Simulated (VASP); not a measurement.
# PbS (P-6m2) in VASP: a series of runs

Runs on PbS. Level: PBE+D3(BJ). Tasks: relaxation of shape and atoms at fixed volume.

All numbers are computed with VASP 6.6.1; they aren't measurements. Logs are shortened: lines on timing, memory, paths and dates and some standing lists are left out, and cuts for length are marked.

## (1) The cell of the first run

It takes space group P-6m2 (No. 187, hexagonal). Conventional cell: a = 4.163 Å, b = 4.163 Å, c = 3.845 Å, α = 90.00°, β = 90.00°, γ = 120.00°. Within 4.2 Å of Pb (site symmetry -6m2) lie 6 S at 3.08 Å and 8 Pb at 3.85 to 4.16 Å. Within 4.2 Å of S (site symmetry -6m2) lie 6 Pb at 3.08 Å and 8 S at 3.85 to 4.16 Å.

## (2) Relaxation of shape and atoms at fixed volume, PBE+D3(BJ) (28.86 Å³/atom)

INCAR

```
SYSTEM = PbS
  PREC = Accurate
  ENCUT = 600
  EDIFF = 1E-7
  ISMEAR = 0
  SIGMA = 0.1
  LREAL = .False.
  LASPH = .True.
  NELM = 60
  ALGO = Normal
  ISIF = 4
  LWAVE = .False.
  LCHARG = .False.
  GGA = PE
  IVDW = 12
  IBRION = 2
  NSW = 50
  EDIFFG = -0.01
```

KPOINTS

```
Automatic mesh
0
Gamma
  12 12 12
  0 0 0
```

POSCAR

```
PbS
1.0
    4.1633881123      0.0000000000      0.0000000000
   -2.0816940561      3.6055998710      0.0000000000
    0.0000000000      0.0000000000      3.8451116753
Pb S
1 1
Direct
    0.0000000000      0.0000000000      0.0000000000
    0.6666666667      0.3333333333      0.5000000000
```

Potentials or basis: VASP PAW PBE potentials, release 64 (Pb_d, S).

Command:

```
cat potpaw_PBE.64/Pb_d/POTCAR potpaw_PBE.64/S/POTCAR > POTCAR
mpirun -np 1 vasp_std > vasp.out
```

OUTCAR:

```text
SYSTEM = PbS
   PREC = Accurate
   ENCUT = 600
   EDIFF = 1E-7
   ISMEAR = 0
   LREAL = .False.
   LASPH = .True.
   NELM = 60
   ISIF = 4
   GGA = PE
   IVDW = 12
   IBRION = 2
   NSW = 50
   EDIFFG = -0.01
 IVDW          = 12

 ion  position               nearest neighbor table
   1  0.000  0.000  0.000-   2 3.08   2 3.08   2 3.08   2 3.08   2 3.08   2 3.08
   2  0.667  0.333  0.500-   1 3.08   1 3.08   1 3.08   1 3.08   1 3.08   1 3.08

  LATTYP: Found a hexagonal cell.
 ALAT       =     4.1633881123
 C/A-ratio  =     0.9235535030

  Lattice vectors:

 A1 = (   4.1633881123,   0.0000000000,   0.0000000000)
 A2 = (  -2.0816940561,   3.6055998710,   0.0000000000)
 A3 = (   0.0000000000,   0.0000000000,   3.8451116753)

Analysis of symmetry for initial positions (statically):
=====================================================================
 Subroutine PRICEL returns:
 Original cell was already a primitive cell.

 Routine SETGRP: Setting up the symmetry group for a
 hexagonal supercell.

 Subroutine GETGRP returns: Found 12 space group operations
 (whereof 12 operations were pure point group operations)
 out of a pool of 24 trial point group operations.

The static configuration has the point symmetry D_3h.

Analysis of symmetry for dynamics (positions and initial velocities):
=====================================================================
 Subroutine PRICEL returns:
 Original cell was already a primitive cell.

 Routine SETGRP: Setting up the symmetry group for a
 hexagonal supercell.

 Subroutine GETGRP returns: Found 12 space group operations
 (whereof 12 operations were pure point group operations)
 out of a pool of 24 trial point group operations.

The dynamic configuration has the point symmetry D_3h.

 Subroutine INISYM returns: Found 12 space group operations
 (whereof 12 operations are pure point group operations),
 and found     1 'primitive' translations

----------------------------------------------------------------------------------------

                                     Primitive cell

  volume of cell :      57.7209

  direct lattice vectors                    reciprocal lattice vectors
     4.163388112  0.000000000  0.000000000     0.240188993  0.138673180  0.000000000
    -2.081694056  3.605599871  0.000000000     0.000000000  0.277346360  0.000000000
     0.000000000  0.000000000  3.845111675     0.000000000  0.000000000  0.260070470

  length of vectors
     4.163388112  4.163388112  3.845111675     0.277346360  0.277346360  0.260070470

  position of ions in fractional coordinates (direct lattice)
[... 76 lines left out ...]
   LASPH  =      T    aspherical Exc in radial PAW
   ENCUT  =  600.0 eV  44.10 Ry    6.64 a.u.   8.32  8.32  7.68*2*pi/ulx,y,z
   NELM   =     60;   NELMIN=  2; NELMDL= -5     # of ELM steps
   EDIFF  = 0.1E-06   stopping-criterion for ELM
   LREAL  =      F    real-space projection
   EDIFFG = -.1E-01   stopping-criterion for IOM
   NSW    =     50    number of steps for IOM
   IBRION =      2    ionic relax: 0-MD 1-quasi-New 2-CG
   NFREE  =      1    steps in history (QN), initial steepest desc. (CG)
   ISIF   =      4    stress and relaxation
   ISYM   =      2    0-nonsym 1-usesym 2-fastsym
   POTIM  = 0.5000    time-step for ionic-motion
   TEBEG  =    0.0;   TEEND  =   0.0 temperature during run
   PSTRESS=    0.0 pullay stress
   NELECT =      20.0000    total number of electrons
   NUPDOWN=      -1.0000    fix difference up-down
   EMIN   =  10.00;   EMAX   =-10.00  energy-range for DOS
   EFERMI =   0.00;   METHOD = LEGACY
   ISMEAR =     0;   SIGMA  =   0.10  broadening in eV -4-tet -1-fermi 0-gaus
   EFERMI_NEDOS =   21; number of points for ismear=-14 and -15
   IALGO  =     38    algorithm
   IMIX   =      4    mixing-type and parameters
     AMIX     =   0.40;   BMIX     =  1.00
     AMIX_MAG =   1.60;   BMIX_MAG =  1.00
  volume/ion in A,a.u.               =      28.86       194.76
  Fermi-wavevector in a.u.,A,eV,Ry     =   1.149848  2.172897 17.988943  1.322150
  Thomas-Fermi vector in A             =   2.286515
   LORBIT       =      0    0 simple, 1 ext, 2 COOP (PROOUT), +10 PAW based schemes
   GGA     = PE    functional components
   LHFCALC =     F    Hartree Fock is set to
   AEXX    =    0.0000 exact exchange contribution
   IVDW    =    12    specifies the selected vdW correction
   LEPSILON=     F    determine dielectric tensor
   LRPA    =     F    only Hartree local field effects (RPA)
 conjugate gradient relaxation of ions
 non-spin polarized calculation
 Gauss-broadening in eV      SIGMA  =   0.10
  energy-cutoff  :      600.00
  volume of cell :       57.72
 maximum number of plane-waves:      1957
 NGX is ok and might be reduce to    36

--------------------------------------- Ionic step        1  -------------------------------------------

 number of electron      20.0000001 magnetization

 Free energy of the ion-electron system (eV)
  ---------------------------------------------------
  ext. energy  EPLUGINS =         0.00000000
  ---------------------------------------------------
  free energy    TOTEN  =        -8.50325449 eV

  energy without entropy =       -8.50301438  energy(sigma->0) =       -8.50313443

------------------------ aborting loop because EDIFF is reached ----------------------------------------

 Edisp (eV)   -0.62656

 E8    (eV) :    -0.2825
[... 71 lines left out ...]
--------------------------------------- Ionic step        3  -------------------------------------------

 number of electron      20.0000000 magnetization

 Free energy of the ion-electron system (eV)
  ---------------------------------------------------
  ext. energy  EPLUGINS =         0.00000000
  ---------------------------------------------------
  free energy    TOTEN  =        -8.50376655 eV

  energy without entropy =       -8.50354517  energy(sigma->0) =       -8.50365586

 E-fermi :   4.5959     XC(G=0):  -9.2015

 val. band max:        4.5344326591   @ k =   0.0000   0.0000   0.5000
 cond. band min:       4.6849545857   @ k =   0.3333   0.3333   0.0000
 fundamental gap:      0.1505219265
 Fermi energy:         4.5958562929

 k-point     1 :       0.0000    0.0000    0.0000
  band No.  band energies     occupation
      1     -12.2482      2.00000
      2     -12.2339      2.00000
      3     -12.2339      2.00000
      4     -12.1430      2.00000
      5     -12.1430      2.00000
      6      -8.1714      2.00000
      7      -1.9342      2.00000
      8       2.7231      2.00000
      9       3.0731      2.00000
     10       3.0731      2.00000
     11       8.0058      0.00000
     12       8.0058      0.00000
     13      10.0490      0.00000
     14      10.8531      0.00000
[... 377 lines left out ...]
      1     -12.2531      2.00000
      2     -12.2173      2.00000
      3     -12.1957      2.00000
      4     -12.1663      2.00000
      5     -12.1499      2.00000
      6      -7.4711      2.00000
      7      -3.1692      2.00000
      8       2.3864      2.00000
      9       2.5052      2.00000
     10       3.7070      2.00000
     11       6.4352      0.00000
     12       8.9660      0.00000
     13       9.1878      0.00000
     14      10.8364      0.00000

 [... further k-points ...]

------------------------ aborting loop because EDIFF is reached ----------------------------------------

 Edisp (eV)   -0.62633

 E8    (eV) :    -0.2824
[... 25 lines left out ...]
  FREE ENERGIE OF THE ION-ELECTRON SYSTEM (eV)
  ---------------------------------------------------
  free  energy   TOTEN  =        -9.1300917040 eV

  energy  without entropy=       -9.1298703297  energy(sigma->0) =       -9.12998102

 reached required accuracy - stopping structural energy minimisation
```

CONTCAR:

```text
PbS
   1.00000000000000
     4.1713761952675990   -0.0000000000030597    0.0000000000000000
    -2.0856880975863539    3.6125177537858715    0.0000000000000000
     0.0000000000000000   -0.0000000000000000    3.8303991869711540
  Pb              S
     1     1
Direct
     0.0000000000000000    0.0000000000000000    0.0000000000000000
     0.6666666667000030    0.3333333332999970    0.5000000000000000

  0.00000000E+00  0.00000000E+00  0.00000000E+00
  0.00000000E+00  0.00000000E+00  0.00000000E+00
```

It took 3.4 min on 1 thread of Intel Xeon Platinum 8259CL at 2.50GHz (Skylake/Cascade Lake), shared host; peak memory 0.3 GiB.

What came out:

* Free energy: -9.1301 eV
* Energy gained by relaxing: 0.1 meV/atom
* Ionic steps: 3
* Pressure after relaxing: -3.8 GPa
* Band gap on the k mesh: zero (bands 10 and 11 overlap by 0.18 eV)
* Dispersion energy per atom: -0.313 eV

Step by step:
```
step  energy change (eV)  largest force (eV/Å)  pressure (GPa)  volume (Å³)
   1              0.0000                0.0000           -3.82        57.72
   2             -0.0002                0.0000           -3.79        57.72
   3             -0.0003                0.0000           -3.78        57.72
```

Final structure:
```yaml
crystal:
  lattice:
    - [4.17138, 0.00000, 0.00000]
    - [-2.08569, 3.61252, 0.00000]
    - [0.00000, 0.00000, 3.83040]
  atoms:
    - { symbol: Pb, position: [0.00000, 0.00000, 0.00000] }
    - { symbol: S, position: [0.66667, 0.33333, 0.50000] }
```

Levels at points of the mesh, in eV from the Fermi level:
| k point | band 7 | band 8 | band 9 | band 10 | band 11 | band 12 | band 13 | band 14 |
| --- | --- | --- | --- | --- | --- | --- | --- | --- |
| (0.00, 0.00, 0.00) | -6.53 | -1.87 | -1.52 | -1.52 | 3.41 | 3.41 | 5.45 | 6.26 |
| (0.50, 0.00, 0.00) | -8.27 | -2.46 | -1.68 | -0.98 | 1.94 | 3.95 | 5.07 | 5.55 |
| (0.00, 0.00, 0.50) | -8.68 | -0.95 | -0.95 | -0.06 | 0.84 | 3.75 | 3.75 | 8.25 |
| (0.50, 0.00, 0.50) | -7.29 | -3.73 | -3.71 | -1.26 | 2.18 | 2.79 | 2.82 | 8.10 |

Caveat: semilocal functionals underestimate gaps, and a narrow one can read as zero; spin-orbit coupling is left out, which moves the levels of the heavy elements.

## (3) Relaxation of shape and atoms at fixed volume, PBE+D3(BJ) (23.09 Å³/atom)

This run uses another cell than the first one, of 23.09 Å³/atom.

INCAR

```
SYSTEM = PbS
PREC = Accurate
ENCUT = 600
EDIFF = 1E-6
ISMEAR = 0
SIGMA = 0.1
LREAL = .FALSE.
LASPH = .TRUE.
NELM = 80
ALGO = Normal
ISIF = 4
LWAVE = .FALSE.
LCHARG = .FALSE.
GGA = PE
IVDW = 12
IBRION = 2
NSW = 50
EDIFFG = -0.01
```

KPOINTS

```
Automatic mesh
0
G
  12 12 12
  0 0 0
```

POSCAR

```
PbS
1.0
    3.7942509371      0.0000000000      0.0000000000
   -1.8971254686      3.2859176999      0.0000000000
    0.0000000000      0.0000000000      3.7037412651
Pb S
1 1
Direct
    0.0000000000      0.0000000000      0.0000000000
    0.6666666667      0.3333333333      0.5000000000
```

Potentials or basis: VASP PAW PBE potentials, release 64 (Pb_d, S).

Command:

```
cat potpaw_PBE.64/Pb_d/POTCAR potpaw_PBE.64/S/POTCAR > POTCAR
mpirun -np 1 vasp_std > vasp.out
```

OUTCAR:

```text
SYSTEM = PbS
   PREC = Accurate
   ENCUT = 600
   EDIFF = 1E-6
   ISMEAR = 0
   LREAL = .FALSE.
   LASPH = .TRUE.
   NELM = 80
   ISIF = 4
   GGA = PE
   IVDW = 12
   IBRION = 2
   NSW = 50
   EDIFFG = -0.01
 IVDW          = 12

 ion  position               nearest neighbor table
   1  0.000  0.000  0.000-   2 2.87   2 2.87   2 2.87   2 2.87   2 2.87   2 2.87
   2  0.667  0.333  0.500-   1 2.87   1 2.87   1 2.87   1 2.87   1 2.87   1 2.87

  LATTYP: Found a hexagonal cell.
 ALAT       =     3.7942509371
 C/A-ratio  =     0.9761455756

  Lattice vectors:

 A1 = (   3.7942509371,   0.0000000000,   0.0000000000)
 A2 = (  -1.8971254686,   3.2859176999,   0.0000000000)
 A3 = (   0.0000000000,   0.0000000000,   3.7037412651)

Analysis of symmetry for initial positions (statically):
=====================================================================
 Subroutine PRICEL returns:
 Original cell was already a primitive cell.
[... 297 lines left out ...]
  free energy    TOTEN  =        -8.27420552 eV

  energy without entropy =       -8.27302570  energy(sigma->0) =       -8.27361561

 E-fermi :   7.0647     XC(G=0): -10.2959

 val. band max:        7.0406422941   @ k =   0.3333   0.2500   0.0833
 cond. band min:       7.1358474427   @ k =   0.3333   0.3333   0.0833
 fundamental gap:      0.0952051486
 Fermi energy:         7.0647104341

 k-point     1 :       0.0000    0.0000    0.0000
  band No.  band energies     occupation
      1      -9.7945      2.00000
      2      -9.7717      2.00000
      3      -9.7717      2.00000
      4      -9.6137      2.00000
      5      -9.6137      2.00000
      6      -7.2143      2.00000
      7       1.1136      2.00000
      8       3.8931      2.00000
      9       5.3778      2.00000
     10       5.3778      2.00000
     11      11.2650      0.00000
     12      11.2650      0.00000
     13      11.9751      0.00000
     14      14.6452      0.00000
[... 377 lines left out ...]
      1      -9.8347      2.00000
      2      -9.7218      2.00000
      3      -9.6848      2.00000
      4      -9.6664      2.00000
      5      -9.6311      2.00000
      6      -6.0935      2.00000
      7      -0.8859      2.00000
      8       4.1139      2.00000
      9       4.4005      2.00000
     10       5.9303      2.00000
     11       8.8471      0.00000
     12      11.6227      0.00000
     13      12.7424      0.00000
     14      13.1383      0.00000

 [... further k-points ...]

------------------------ aborting loop because EDIFF is reached ----------------------------------------

 Edisp (eV)   -0.78742

 E8    (eV) :    -0.3541
[... 25 lines left out ...]
  FREE ENERGIE OF THE ION-ELECTRON SYSTEM (eV)
  ---------------------------------------------------
  free  energy   TOTEN  =        -9.0616281779 eV

  energy  without entropy=       -9.0604483660  energy(sigma->0) =       -9.06103827

 reached required accuracy - stopping structural energy minimisation
```

CONTCAR:

```text
PbS
   1.00000000000000
     3.7779293315757694   -0.0000000000053349   -0.0000000000000000
    -1.8889646658422896    3.2717827748950818    0.0000000000000000
     0.0000000000000000   -0.0000000000000000    3.7358125826582813
  Pb              S
     1     1
Direct
     0.0000000000000000    0.0000000000000000    0.0000000000000000
     0.6666666667000030    0.3333333332999970    0.5000000000000000

  0.00000000E+00  0.00000000E+00  0.00000000E+00
  0.00000000E+00  0.00000000E+00  0.00000000E+00
```

Run time: 2.8 min. Hardware: 1 thread of Intel Xeon Platinum 8259CL at 2.50GHz (Skylake/Cascade Lake), shared host; peak memory 0.26 GiB.

What came out:

```
Free energy                : -9.0616 eV
Energy gained by relaxing  : 0.7 meV/atom
Ionic steps                : 4
Pressure after relaxing    : 7.8 GPa
Band gap on the k mesh     : zero (bands 10 and 11 overlap by 1.77 eV)
Dispersion energy per atom : -0.394 eV
```

The path:
```csv
step,energy change (eV),largest force (eV/Å),pressure (GPa),volume (Å³)
1,0.0000,0.0000,8.06,46.18
2,-0.0011,0.0000,7.91,46.18
3,-0.0013,0.0000,7.74,46.18
4,-0.0013,0.0000,7.77,46.18
```

Final structure:
```xyz
2
Lattice="3.7779 0.0000 0.0000 -1.8890 3.2718 0.0000 0.0000 0.0000 3.7358" Properties=species:S:1:pos:R:3 pbc="T T T"
Pb    0.0000    0.0000    0.0000
S     1.8890    1.0906    1.8679
```

Caveat: spin-orbit coupling is left out, which moves the levels of the heavy elements.

## (4) Relaxation of shape and atoms at fixed volume, PBE+D3(BJ) (23.88 Å³/atom)

This run uses another cell than the first one, of 23.88 Å³/atom.

INCAR

```
SYSTEM = PbS
  PREC = Accurate
  ENCUT = 600
  EDIFF = 1E-7
  ISMEAR = 0
  SIGMA = 0.1
  LREAL = .FALSE.
  LASPH = .TRUE.
  NELM = 60
  ALGO = Normal
  ISIF = 4
  LWAVE = .FALSE.
  LCHARG = .FALSE.
  GGA = PE
  IVDW = 12
  IBRION = 2
  NSW = 50
  EDIFFG = -0.01
```

KPOINTS

```
regular mesh
0
G
  12 12 12
  0 0 0
```

POSCAR

```
PbS
1.0
    3.8539579409      0.0000000000      0.0000000000
   -1.9269789705      3.3376254819      0.0000000000
    0.0000000000      0.0000000000      3.7122525904
Pb S
1 1
Direct
    0.0000000000      0.0000000000      0.0000000000
    0.6666666667      0.3333333333      0.5000000000
```

Command:

```
cat potpaw_PBE.64/Pb_d/POTCAR potpaw_PBE.64/S/POTCAR > POTCAR
mpirun -np 1 vasp_std > vasp.out
```

Run time: 2.2 min. Hardware: 1 thread of Intel Xeon Platinum 8259CL at 2.50GHz (Skylake/Cascade Lake), shared host; peak memory 0.27 GiB.

The run converged. Its results:

| Quantity | Value |
| --- | --- |
| Free energy | -9.1255 eV |
| Energy gained by relaxing | 0.7 meV/atom |
| Ionic steps | 3 |
| Pressure after relaxing | 5.3 GPa |
| Band gap on the k mesh | zero (bands 10 and 11 overlap by 1.46 eV) |
| Dispersion energy per atom | -0.380 eV |

The path:
```
step  energy change (eV)  largest force (eV/Å)  pressure (GPa)  volume (Å³)
   1              0.0000                0.0000            5.54        47.75
   2             -0.0011                0.0000            5.38        47.75
   3             -0.0014                0.0000            5.27        47.75
```

Final structure:
```xyz
2
Lattice="3.8373 0.0000 0.0000 -1.9186 3.3232 0.0000 0.0000 0.0000 3.7446" Properties=species:S:1:pos:R:3 pbc="T T T"
Pb    0.0000    0.0000    3.7446
S     1.9186    1.1077    1.8723
```

Levels at points of the mesh, in eV from the Fermi level:
```tsv
k point	band 7	band 8	band 9	band 10	band 11	band 12	band 13	band 14
(0.00, 0.00, 0.00)	-6.01	-2.92	-1.67	-1.67	4.08	4.08	5.01	7.39
(0.50, 0.00, 0.00)	-8.70	-2.91	-1.80	-1.59	1.91	3.86	5.23	6.07
(0.00, 0.00, 0.50)	-9.72	-1.12	-1.12	0.67	1.58	4.65	4.65	8.52
(0.50, 0.00, 0.50)	-7.47	-4.72	-4.65	-1.53	2.33	3.04	3.13	9.24
```

Caveat: spin-orbit coupling is left out, which moves the levels of the heavy elements.

## (5) Summary

| cell | gap on the mesh (eV) | pressure (GPa) |
| --- | --- | --- |
| relaxed from a = 4.163, b = 4.163, c = 3.845 Å, angles 90.0, 90.0, 120.0°, 2 atoms | none | -3.8 |
| relaxed from a = 3.794, b = 3.794, c = 3.704 Å, angles 90.0, 90.0, 120.0°, 2 atoms | none | 7.8 |
| relaxed from a = 3.854, b = 3.854, c = 3.712 Å, angles 90.0, 90.0, 120.0°, 2 atoms | none | 5.3 |

Alike in all rows: task relaxation of shape and atoms at fixed volume; level PBE+D3(BJ); potentials or basis VASP PAW PBE potentials, release 64 (Pb_d, S); no spin polarisation; k mesh 12 × 12 × 12; cutoff (eV) 600; smearing gaussian 0.1 eV.

Caveats: spin-orbit coupling is left out, which moves the levels of the heavy elements; semilocal functionals underestimate gaps, and a narrow one can read as zero (at least some runs).

Total energies depend on the potentials used, so only differences within one code and one set of settings carry meaning.

The gap in the log of VASP goes by the Fermi energy; the results here count the filled bands.